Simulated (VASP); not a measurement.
Runs of VASP 6.6.1 on B2W. The structure is that of space group P6/mmm (No. 191), or close to it. The cells are those of the table. 

```csv
potentials or basis,cell,cutoff (eV),gap on the mesh (eV),pressure (GPa)
"VASP PAW LDA potentials, release 64 (B_h, W_sv)","a = 3.060, b = 3.060, c = 3.090 Å, angles 90.0, 90.0, 120.0°, 3 atoms",1000,none,7.8
"VASP PAW LDA potentials, release 64 (B, W_sv)","a = 3.080, b = 3.080, c = 3.050 Å, angles 90.0, 90.0, 120.0°, 3 atoms",420,none,7.7
"VASP PAW LDA potentials, release 64 (B, W_sv)","a = 3.020, b = 3.020, c = 2.989 Å, angles 90.0, 90.0, 120.0°, 3 atoms",420,none,34.1
"VASP PAW LDA potentials, release 64 (B, W_sv)","a = 3.050 Å, angles 90.0, 90.0, 120.0°, 3 atoms",420,none,(a)
```

Alike in all rows: task electric field gradients; level LDA; no spin polarisation; k mesh 14 × 14 × 12; smearing fermi-dirac 0.05 eV.

Problem. Estimate the missing entries.

Solution. (a) 15.7.

Caveats: spin-orbit coupling is left out, which moves the levels of the heavy elements; the stress differs along the axes, from 2 to 19 GPa (at least some runs); the stress differs along the axes, from 0 to 22 GPa (at least some runs); the stress differs along the axes, from 26 to 50 GPa (at least some runs); the stress differs along the axes, from 9 to 29 GPa (at least some runs).

A k mesh can miss the band edges, and the runs leave out spin-orbit coupling on W.

A gap of «none» marks levels without a gap at the run's occupations.

Cost: 4 timed runs behind this (inputs of 3 atoms) needed 31 s to 3.7 min of wall time each, on one MPI rank of various AMD EPYC and Intel Xeon processors. Launch command: `mpirun -np 1 vasp_std > vasp.out`. The hosts were shared with other jobs.
